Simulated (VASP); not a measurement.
Here is a VASP 6.6.1 calculation.

Contents of INCAR:

```
PREC = Accurate ; ENCUT = 520
EDIFF = 1E-6 ; ISMEAR = 0
SIGMA = 0.01 ; LREAL = Auto
LASPH = True ; NELM = 120
ALGO = Normal ; ISIF = 2
LWAVE = False ; LCHARG = False
GGA = PE ; NELECT = 128.0
NBANDS = 85 ; GGA_COMPAT = False
```

Contents of KPOINTS:

```
Automatic mesh
0
Gamma
  1 1 1
  0.25 0.25 0.25
```

POSCAR

```
Si15H2C16
1.0
    6.1879230315      0.0000000592      0.0000000000
   -3.0939615615      5.3588985092      0.0000000000
    0.0000000000      0.0000000000     10.1287833600
Si C H
15 16 2
Direct
    0.3333356362      0.1654963337      0.9369376361
   -0.0019968076     -0.0066267653      0.6866733249
    0.0005506791      0.0089677841      0.1896530260
    0.3329847501      0.6629300278      0.9376685019
    0.1616435862      0.8311669377      0.4382657696
   -0.0013501417      0.4986929756      0.6863167242
    0.0000407357      0.4949455443      0.1903889396
    0.8347477128      0.1651955324      0.9381078538
    0.6587271290      0.3391371878      0.4387926449
    0.4985716395     -0.0027226361      0.6856081340
    0.4974439601     -0.0000515006      0.1898535980
    0.8334699985      0.6641389651      0.9366222492
    0.6611272380      0.8254853695      0.4388597460
    0.5000804455      0.4986466295      0.6801353486
    0.4864822358      0.4946789051      0.1906917247
    0.3340141302      0.1642390574      0.7498035231
    0.1604130494      0.3334562230      0.2414525481
   -0.0055505499     -0.0111235776      0.5031802581
   -0.0015993352     -0.0040715802     -0.0006860291
    0.3338748222      0.6633902750      0.7500985490
    0.1617996784      0.8339316539      0.2498843943
   -0.0085328764      0.5036433147      0.5025787301
   -0.0018296168      0.5004047293     -0.0000250284
    0.8334981908      0.1628127192      0.7501103412
    0.6624749733      0.3348792568      0.2498800832
    0.4984241314     -0.0002553674      0.5001276302
    0.4990607445     -0.0014917835      0.0009586549
    0.8324636901      0.6620275008      0.7521668257
    0.6627277955      0.8336070375      0.2487252263
    0.5075071802      0.5065416330      0.5018968025
    0.5020138017      0.4992981518     -0.0001431165
    0.1309697646      0.1874617838      0.4738095412
    0.1033221967      0.4248793557      0.4642780401
```

Potentials or basis: VASP PAW PBE potentials, release 64 (Si, C, H).

Run with:

```bash
$ cat potpaw_PBE.64/Si/POTCAR potpaw_PBE.64/C/POTCAR potpaw_PBE.64/H/POTCAR > POTCAR
$ mpirun -np 1 vasp_std > vasp.out
```

Problem. Predict the largest force.

Solution. 0.360 eV/Å.

Forces on the atoms (eV/Å):
```
Si  -0.115  0.067  0.028
Si   0.100 -0.029  0.042
Si  -0.066  0.061  0.030
Si  -0.077  0.060 -0.045
Si   0.143 -0.104  0.041
Si   0.102 -0.040 -0.038
Si  -0.142  0.093 -0.092
Si  -0.122  0.051 -0.044
Si   0.071 -0.041  0.074
Si   0.100 -0.033 -0.020
Si  -0.148  0.098 -0.014
Si  -0.153  0.067 -0.012
Si   0.057  0.065 -0.115
Si   0.063 -0.051 -0.029
Si  -0.108  0.031  0.031
C   -0.156  0.077 -0.025
C    0.281 -0.155  0.022
C    0.066  0.301 -0.057
C    0.069 -0.076  0.027
C   -0.148  0.073  0.040
C    0.180 -0.089 -0.058
C   -0.223  0.136  0.029
C    0.054 -0.077 -0.024
C   -0.150  0.091  0.015
C    0.142 -0.115 -0.075
C   -0.078  0.072  0.035
C    0.074 -0.034  0.017
C   -0.123  0.095  0.006
C    0.211 -0.122  0.165
C    0.015 -0.101  0.110
C    0.035 -0.003  0.029
H   -0.200 -0.300 -0.007
H    0.246 -0.067 -0.087
```

Caveat: the k points lie up to 0.59 Å⁻¹ apart; the cell carries a net charge on a neutralising background, which shifts energy and pressure.

Run time: the PBE single point behind this (33 atoms in its input) took 6.6 min of wall time on one MPI rank of Intel Xeon (Emerald Rapids). The host was shared with other jobs.
